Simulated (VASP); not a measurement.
# BP (Fdd2) in VASP: notebook

The runs below take BP through single point, relaxation of cell and atoms, with PBE.

Program: VASP 6.6.1. These are calculated values, not measurements. Logs are shortened: lines on timing, memory, paths and dates and some standing lists are left out, and cuts for length are marked.

## 1. The cell of the first run

It takes space group Fdd2 (No. 43, orthorhombic). Conventional cell: a = 3.085 Å, b = 6.103 Å, c = 9.454 Å, α = 90.00°, β = 90.00°, γ = 90.00°. Within 2.6 Å of B (site symmetry 2) lie 4 P at 1.97 to 2.06 Å. P (site symmetry 2) has 4 B at 1.97 to 2.06 Å within 2.6 Å.

## 2. Single point, PBE

INCAR

```
PREC = Accurate
ENCUT = 520
EDIFF = 1E-6
ISMEAR = 0
SIGMA = 0.1
LREAL = False
LASPH = True
NELM = 100
ALGO = Normal
ISIF = 2
LWAVE = False
LCHARG = False
GGA = PE
NBANDS = 16
```

KPOINTS

```
regular mesh
0
Gamma
  18 18 18
```

POSCAR

```
BP
1.0
    0.0000000000      3.0516846020      4.7272014473
    1.5422754285      0.0000000000      4.7272014473
    1.5422754285      3.0516846020      0.0000000000
B P
2 2
Direct
    0.8145530867      0.8145530867      0.1854469133
    0.0645530867      0.0645530867      0.4354469133
    0.1854469133      0.1854469133      0.8145530867
    0.4354469133      0.4354469133      0.0645530867
```

Potentials or basis: VASP PAW PBE potentials, release 64 (B, P).

The run is started by

```sh
> cat potpaw_PBE.64/B/POTCAR potpaw_PBE.64/P/POTCAR > POTCAR
> mpirun -np 1 vasp_std > vasp.out
```

OUTCAR:

```text
PREC = Accurate
   ENCUT = 520
   EDIFF = 1E-6
   ISMEAR = 0
   LREAL = False
   LASPH = True
   NELM = 100
   ISIF = 2
   GGA = PE

 ion  position               nearest neighbor table
   1  0.815  0.815  0.185-   3 1.97   3 1.97   4 2.06   4 2.06
   2  0.065  0.065  0.435-   4 1.97   4 1.97   3 2.06   3 2.06
   3  0.185  0.185  0.815-   1 1.97   1 1.97   2 2.06   2 2.06   4 2.92   4 2.92   4 2.92   4 2.92

   4  0.435  0.435  0.065-   2 1.97   2 1.97   1 2.06   1 2.06   3 2.92   3 2.92   3 2.92   3 2.92

  LATTYP: Found a face centered orthorhombic cell.
 ALAT       =     3.0845508570
 B/A-ratio  =     1.9786897629
 C/A-ratio  =     3.0650825138

  Lattice vectors:

 A1 = (   0.0000000000,   3.0516846020,   4.7272014473)
 A2 = (   1.5422754285,   0.0000000000,   4.7272014473)
 A3 = (   1.5422754285,   3.0516846020,   0.0000000000)

Analysis of symmetry for initial positions (statically):
=====================================================================
 Subroutine PRICEL returns:
 Original cell was already a primitive cell.

 Routine SETGRP: Setting up the symmetry group for a
 face centered orthorhombic supercell.

 Subroutine GETGRP returns: Found  4 space group operations
 (whereof  2 operations were pure point group operations)
 out of a pool of  8 trial point group operations.

The static configuration has the point symmetry C_2 .
 The point group associated with its full space group is C_2v.

Analysis of symmetry for dynamics (positions and initial velocities):
=====================================================================
 Subroutine PRICEL returns:
 Original cell was already a primitive cell.

 Routine SETGRP: Setting up the symmetry group for a
 face centered orthorhombic supercell.

 Subroutine GETGRP returns: Found  4 space group operations
 (whereof  2 operations were pure point group operations)
 out of a pool of  8 trial point group operations.

The dynamic configuration has the point symmetry C_2 .
 The point group associated with its full space group is C_2v.

 Subroutine INISYM returns: Found  4 space group operations
 (whereof  2 operations are pure point group operations),
 and found     1 'primitive' translations

----------------------------------------------------------------------------------------

                                     Primitive cell

  volume of cell :      44.4975

  direct lattice vectors                    reciprocal lattice vectors
     0.000000000  3.051684602  4.727201447    -0.324196308  0.163843931  0.105770826
     1.542275428  0.000000000  4.727201447     0.324196308 -0.163843931  0.105770826
     1.542275428  3.051684602  0.000000000     0.324196308  0.163843931 -0.105770826

  length of vectors
     5.626651974  4.972428684  3.419267817     0.378332588  0.378332588  0.378332588

  position of ions in fractional coordinates (direct lattice)
     0.814553087  0.814553087  0.185446913
     0.064553087  0.064553087  0.435446913
     0.185446913  0.185446913  0.814553087
     0.435446913  0.435446913  0.064553087

  ion indices of the primitive-cell ions
   primitive index   ion index
                 1           1
                 2           2
                 3           3
                 4           4

----------------------------------------------------------------------------------------

 KPOINTS: regular mesh

Automatic generation of k-mesh.
 Grid dimensions read from file:
 generate k-points for:   18   18   18

 Generating k-lattice:

  Cartesian coordinates                     Fractional coordinates (reciprocal lattice)
    -0.018010906  0.009102441  0.005876157     0.055555556 -0.000000000  0.000000000
     0.018010906 -0.009102441  0.005876157    -0.000000000  0.055555556  0.000000000
     0.018010906  0.009102441 -0.005876157     0.000000000  0.000000000  0.055555556

  Length of vectors
     0.021018477  0.021018477  0.021018477

  Shift w.r.t. Gamma in fractional coordinates (k-lattice)
     0.000000000  0.000000000  0.000000000

 Subroutine IBZKPT returns following result:
 ===========================================

 Found    865 irreducible k-points:

 Following reciprocal coordinates:
            Coordinates               Weight
  0.000000  0.000000  0.000000      1.000000
  0.055556  0.000000  0.000000      8.000000
  0.111111  0.000000  0.000000      8.000000
  0.166667  0.000000  0.000000      8.000000
  0.222222  0.000000 -0.000000      8.000000
  0.277778  0.000000  0.000000      8.000000
[... 16 lines left out ...]
 -0.277778  0.055556 -0.000000      8.000000
 -0.222222  0.055556  0.000000      8.000000
 [... further k-points ...]
   k-points           NKPTS =    865   k-points in BZ     NKDIM =    865   number of bands    NBANDS=     16
   number of dos      NEDOS =    301   number of ions     NIONS =      4
   total plane-waves  NPLWV =  47040
   dimension x,y,z NGX =    42 NGY =   40 NGZ =   28
   dimension x,y,z NGXF=    84 NGYF=   80 NGZF=   56
   ions per type =               2   2
   NGX,Y,Z   is equivalent  to a cutoff of  12.41, 13.37, 13.61 a.u.
   NGXF,Y,Z  is equivalent  to a cutoff of  24.82, 26.75, 27.23 a.u.
 SYSTEM =  unknown system
   PREC   = accura    normal or accurate (medium, high low for compatibility)
   ISTART =      0    job   : 0-new  1-cont  2-samecut
   ICHARG =      2    charge: 1-file 2-atom 10-const
   ISPIN  =      1    spin polarized calculation?
   LNONCOLLINEAR =      F non collinear calculations
   LSORBIT =      F    spin-orbit coupling
   LASPH  =      T    aspherical Exc in radial PAW
   ENCUT  =  520.0 eV  38.22 Ry    6.18 a.u.  10.46  9.25  6.36*2*pi/ulx,y,z
   NELM   =    100;   NELMIN=  2; NELMDL= -5     # of ELM steps
   EDIFF  = 0.1E-05   stopping-criterion for ELM
   LREAL  =      F    real-space projection
   EDIFFG = 0.1E-04   stopping-criterion for IOM
   NSW    =      0    number of steps for IOM
   IBRION =     -1    ionic relax: 0-MD 1-quasi-New 2-CG
   NFREE  =      0    steps in history (QN), initial steepest desc. (CG)
   ISIF   =      2    stress and relaxation
   ISYM   =      2    0-nonsym 1-usesym 2-fastsym
   POTIM  = 0.5000    time-step for ionic-motion
   TEBEG  =    0.0;   TEEND  =   0.0 temperature during run
   PSTRESS=    0.0 pullay stress
   NELECT =      16.0000    total number of electrons
   NUPDOWN=      -1.0000    fix difference up-down
   EMIN   =  10.00;   EMAX   =-10.00  energy-range for DOS
   EFERMI =   0.00;   METHOD = LEGACY
   ISMEAR =     0;   SIGMA  =   0.10  broadening in eV -4-tet -1-fermi 0-gaus
   EFERMI_NEDOS =   21; number of points for ismear=-14 and -15
   IALGO  =     38    algorithm
   IMIX   =      4    mixing-type and parameters
     AMIX     =   0.40;   BMIX     =  1.00
     AMIX_MAG =   1.60;   BMIX_MAG =  1.00
  volume/ion in A,a.u.               =      11.12        75.07
  Fermi-wavevector in a.u.,A,eV,Ry     =   1.164134  2.199894 18.438720  1.355208
  Thomas-Fermi vector in A             =   2.300675
   LORBIT       =      0    0 simple, 1 ext, 2 COOP (PROOUT), +10 PAW based schemes
   GGA     = PE    functional components
   LHFCALC =     F    Hartree Fock is set to
   AEXX    =    0.0000 exact exchange contribution
   IVDW    =     0    specifies the selected vdW correction
   LEPSILON=     F    determine dielectric tensor
   LRPA    =     F    only Hartree local field effects (RPA)
 non-spin polarized calculation
 Gauss-broadening in eV      SIGMA  =   0.10
  energy-cutoff  :      520.00
  volume of cell :       44.50
 maximum number of plane-waves:      1223
 NGX is ok and might be reduce to    42
   NGX = 21   NGY = 19   NGZ = 13

 number of electron      16.0000000 magnetization

 Free energy of the ion-electron system (eV)
  ---------------------------------------------------
  ext. energy  EPLUGINS =         0.00000000
  ---------------------------------------------------
  free energy    TOTEN  =       -23.68396198 eV

  energy without entropy =      -23.68388537  energy(sigma->0) =      -23.68392368

 E-fermi :   8.5010     XC(G=0): -11.3180

 val. band max:        8.4334969260   @ k =   0.0556   0.0556   0.0000
 cond. band min:       8.5082295969   @ k =   0.0000   0.0000   0.0000
 fundamental gap:      0.0747326709
 Fermi energy:         8.5009762825

 k-point     1 :       0.0000    0.0000    0.0000
  band No.  band energies     occupation
      1      -7.7558      2.00000
      2      -2.8976      2.00000
      3      -1.1118      2.00000
      4       4.2684      2.00000
      5       6.7454      2.00000
      6       7.6255      2.00000
[... 8 lines left out ...]
     15      15.4743      0.00000
     16      15.6458      0.00000

 k-point     2 :       0.0556    0.0000    0.0000
  band No.  band energies     occupation
      1      -7.6999      2.00000
      2      -2.8991      2.00000
      3      -1.0138      2.00000
      4       4.1830      2.00000
      5       6.4773      2.00000
      6       7.3637      2.00000
[... 8 lines left out ...]
     15      14.8960      0.00000
     16      16.4943      0.00000

 k-point     3 :       0.1111    0.0000    0.0000
  band No.  band energies     occupation
      1      -7.5324      2.00000
      2      -2.8894      2.00000
      3      -0.7374      2.00000
      4       3.9242      2.00000
      5       5.7536      2.00000
      6       6.7415      2.00000
[... 8 lines left out ...]
     15      14.9270      0.00000
     16      17.3280      0.00000

 k-point     4 :       0.1667    0.0000    0.0000
  band No.  band energies     occupation
      1      -7.2547      2.00000
      2      -2.8416      2.00000
      3      -0.3212      2.00000
      4       3.4631      2.00000
      5       4.7777      2.00000
      6       6.0660      2.00000
[... 8 lines left out ...]
     15      15.8662      0.00000
     16      17.3233      0.00000
[... 324 lines left out ...]
 k-point    22 :      -0.3333    0.0556   -0.0000
  band No.  band energies     occupation
      1      -5.2427      2.00000
      2      -1.9053      2.00000
      3      -0.1173      2.00000
      4       0.8035      2.00000
      5       2.0930      2.00000
      6       4.8669      2.00000
[... 8 lines left out ...]
     15      17.0817      0.00000
     16      18.8766      0.00000

 k-point    23 :      -0.2778    0.0556   -0.0000
  band No.  band energies     occupation
      1      -5.8848      2.00000
      2      -1.9880      2.00000
      3       0.5385      2.00000
      4       1.0936      2.00000
      5       2.0799      2.00000
      6       5.0590      2.00000
[... 8 lines left out ...]
     15      17.3542      0.00000
     16      18.4552      0.00000

 k-point    24 :      -0.2222    0.0556    0.0000
  band No.  band energies     occupation
      1      -6.4510      2.00000
      2      -2.1794      2.00000
      3       0.2756      2.00000
      4       1.8702      2.00000
      5       2.8000      2.00000
      6       5.1698      2.00000
[... 8 lines left out ...]
     15      17.2942      0.00000
     16      17.9032      0.00000

 [... further k-points ...]
[... 5 lines left out ...]
  --------------------------------------------------------------------------------------
  -------------------------------------------------------------------------------------
  Total       -0.0522176     -0.0548181     -0.0651441      0.0000000      0.0000000      0.0000000
  in kB       -1.8801471     -1.9737814     -2.3455770      0.0000000      0.0000000      0.0000000
  external PRESSURE =      -2.0665018 kB  Pullay stress =       0.0000000 kB

 VOLUME and BASIS-vectors are now :
 -----------------------------------------------------------------------------
  energy-cutoff  :      520.00
  volume of cell :       44.50
      direct lattice vectors                 reciprocal lattice vectors
     0.000000000  3.051684602  4.727201447    -0.324196308  0.163843931  0.105770826
     1.542275428  0.000000000  4.727201447     0.324196308 -0.163843931  0.105770826
     1.542275428  3.051684602  0.000000000     0.324196308  0.163843931 -0.105770826

 POSITION                                       TOTAL-FORCE (eV/Angst)
 -----------------------------------------------------------------------------------
      1.54228      3.05168      7.70111         0.000000     -0.000000     -0.002858
      0.77114      1.52584      0.61031         0.000000      0.000000     -0.002858
      1.54228      3.05168      1.75329         0.000000      0.000000      0.002858
      0.77114      1.52584      4.11689        -0.000000      0.000000      0.002858
 -----------------------------------------------------------------------------------
    total drift:                                0.000000      0.000001      0.000146

  FREE ENERGIE OF THE ION-ELECTRON SYSTEM (eV)
  ---------------------------------------------------
  free  energy   TOTEN  =       -23.6839619803 eV

  energy  without entropy=      -23.6838853729  energy(sigma->0) =      -23.68392368
```

Run time: 5.9 min. Hardware: 1 thread of Intel Xeon 6975P-C (Granite Rapids), shared host; peak memory 0.6 GiB.

Results:

```
Free energy : -23.6840 eV
Pressure    : -0.2 GPa
```

Forces in eV/Å, atoms in the order of the input:
```
B    0.000  0.000 -0.003
B    0.000  0.000 -0.003
P    0.000  0.000  0.003
P    0.000  0.000  0.003
```

Levels at points of the mesh, in eV from the Fermi level:
```
           k point  band 6  band 7  band 8  band 9  band 10  band 11
(0.00, 0.00, 0.00)   -0.88   -0.44    0.01    1.47     2.97     3.40
(0.50, 0.00, 0.00)   -4.45   -2.93   -2.64    0.06     1.05     3.23
(0.50, 0.50, 0.00)   -3.18   -1.08   -1.08    3.03     3.03     4.34
(0.50, 0.00, 0.50)   -6.17   -2.47   -2.47    1.48     1.48     6.95
(0.00, 0.50, 0.50)   -2.83   -1.84   -1.84    2.88     2.88     4.09
```

## 3. Relaxation of cell and atoms, PBE

INCAR

```
PREC = Accurate
ENCUT = 600
EDIFF = 1E-6
ISMEAR = 0
SIGMA = 0.1
LREAL = F
LASPH = T
NELM = 100
ALGO = Normal
ISIF = 3
LWAVE = F
LCHARG = F
GGA = PE
IBRION = 2
NSW = 100
EDIFFG = -0.01
```

KPOINTS

```
Automatic mesh
0
Gamma
  18 18 18
```

POSCAR

```
BP
1.0
    0.0000000000      3.0514170932      4.7262022096
    1.5424471776      0.0000000000      4.7262022096
    1.5424471776      3.0514170932      0.0000000000
B P
2 2
Direct
    0.8145466745      0.8145466745      0.1854533255
    0.0645466745      0.0645466745      0.4354533255
    0.1854533255      0.1854533255      0.8145466745
    0.4354533255      0.4354533255      0.0645466745
```

Potentials or basis: VASP PAW PBE potentials, release 64 (B, P).

The run is started by

```sh
> cat potpaw_PBE.64/B/POTCAR potpaw_PBE.64/P/POTCAR > POTCAR
> mpirun -np 1 vasp_std > vasp.out
```

OUTCAR:

```text
PREC = Accurate
   ENCUT = 600
   EDIFF = 1E-6
   ISMEAR = 0
   LREAL = F
   LASPH = T
   NELM = 100
   ISIF = 3
   GGA = PE
   IBRION = 2
   NSW = 100
   EDIFFG = -0.01

 ion  position               nearest neighbor table
   1  0.815  0.815  0.185-   3 1.97   3 1.97   4 2.06   4 2.06
   2  0.065  0.065  0.435-   4 1.97   4 1.97   3 2.06   3 2.06
   3  0.185  0.185  0.815-   1 1.97   1 1.97   2 2.06   2 2.06   4 2.92   4 2.92   4 2.92   4 2.92

   4  0.435  0.435  0.065-   2 1.97   2 1.97   1 2.06   1 2.06   3 2.92   3 2.92   3 2.92   3 2.92

  LATTYP: Found a face centered orthorhombic cell.
 ALAT       =     3.0848943552
 B/A-ratio  =     1.9782960075
 C/A-ratio  =     3.0640933954

  Lattice vectors:

 A1 = (   0.0000000000,   3.0514170932,   4.7262022096)
 A2 = (   1.5424471776,   0.0000000000,   4.7262022096)
 A3 = (   1.5424471776,   3.0514170932,   0.0000000000)

[... 272 lines left out ...]
 fundamental gap:      0.0746296323
 Fermi energy:         8.5161339761

 k-point     1 :       0.0000    0.0000    0.0000
  band No.  band energies     occupation
      1      -7.7522      2.00000
      2      -2.8869      2.00000
      3      -1.1033      2.00000
      4       4.2790      2.00000
      5       6.7572      2.00000
      6       7.6382      2.00000
      7       8.0755      2.00000
      8       8.5252      0.89803
      9       9.9823      0.00000
     10      11.4886      0.00000
     11      11.9182      0.00000
     12      13.1863      0.00000
[... 331 lines left out ...]
 k-point    24 :      -0.2222    0.0556    0.0000
  band No.  band energies     occupation
      1      -6.4463      2.00000
      2      -2.1683      2.00000
      3       0.2860      2.00000
      4       1.8797      2.00000
      5       2.8090      2.00000
      6       5.1810      2.00000
      7       5.9122      2.00000
      8       6.5260      2.00000
      9      10.0266      0.00000
     10      11.1058      0.00000
     11      13.0338      0.00000
     12      13.4631      0.00000

 [... further k-points ...]
[... 5 lines left out ...]
  --------------------------------------------------------------------------------------
  -------------------------------------------------------------------------------------
  Total        0.0090726     -0.0091132      0.0036788      0.0000000      0.0000000      0.0000000
  in kB        0.3270832     -0.3285459      0.1326263      0.0000000      0.0000000      0.0000000
  external PRESSURE =       0.0437212 kB  Pullay stress =       0.0000000 kB
[... 19 lines left out ...]
  FREE ENERGIE OF THE ION-ELECTRON SYSTEM (eV)
  ---------------------------------------------------
  free  energy   TOTEN  =       -23.6866036106 eV

  energy  without entropy=      -23.6865251328  energy(sigma->0) =      -23.68656437

 reached required accuracy - stopping structural energy minimisation
```

OSZICAR:

```text
N       E                     dE             d eps       ncg     rms          rms(c)
DAV:   1     0.450356888079E+02    0.45036E+02   -0.78506E+03 20760   0.133E+03
DAV:   2    -0.216497317463E+02   -0.66685E+02   -0.61502E+02 28456   0.194E+02
DAV:   3    -0.246188980205E+02   -0.29692E+01   -0.29203E+01 27088   0.403E+01
[... 16 lines left out ...]
       N       E                     dE             d eps       ncg     rms          rms(c)
DAV:   1    -0.236866128024E+02   -0.22689E-04   -0.25872E-04 23004   0.134E-01    0.218E-02
DAV:   2    -0.236866062000E+02    0.66023E-05   -0.10999E-05 26076   0.267E-02    0.131E-02
DAV:   3    -0.236866040030E+02    0.21970E-05   -0.49072E-06 21640   0.130E-02    0.249E-03
DAV:   4    -0.236866036106E+02    0.39238E-06   -0.23848E-07 11068   0.396E-03
   3 F= -.23686604E+02 E0= -.23686564E+02  d E =-.295913E-04
```

Wall time 22 min (1 thread of Intel Xeon Platinum 8375C at 2.90GHz (Ice Lake), shared host); peak memory 0.64 GiB.

Results:

| Quantity | Value |
| --- | --- |
| Free energy | -23.6866 eV |
| Relaxed volume | 11.11 Å³/atom |
| Relaxed cell | a = 5.624 Å, b = 4.970 Å, c = 3.418 Å, α = 81.96°, β = 61.05°, γ = 37.00° |
| Space group after relaxing (to 0.05 Å) | Fdd2 (No. 43) |
| Energy gained by relaxing | 0.0 meV/atom |
| Ionic steps | 3 |
| Pressure after relaxing | 0.0 GPa |
| Largest force after relaxing | 0.003 eV/Å |

Forces on the atoms (eV/Å):
```
B    0.000  0.000  0.003
B    0.000  0.000  0.003
P    0.000  0.000 -0.003
P    0.000  0.000 -0.003
```

Final structure:
```
CELL_PARAMETERS angstrom
0.00000 3.05044 4.72475
1.54175 0.00000 4.72475
1.54175 3.05044 0.00000
ATOMIC_POSITIONS crystal
B 0.81454 0.81454 0.18546
B 0.06454 0.06454 0.43546
P 0.18546 0.18546 0.81454
P 0.43546 0.43546 0.06454
```
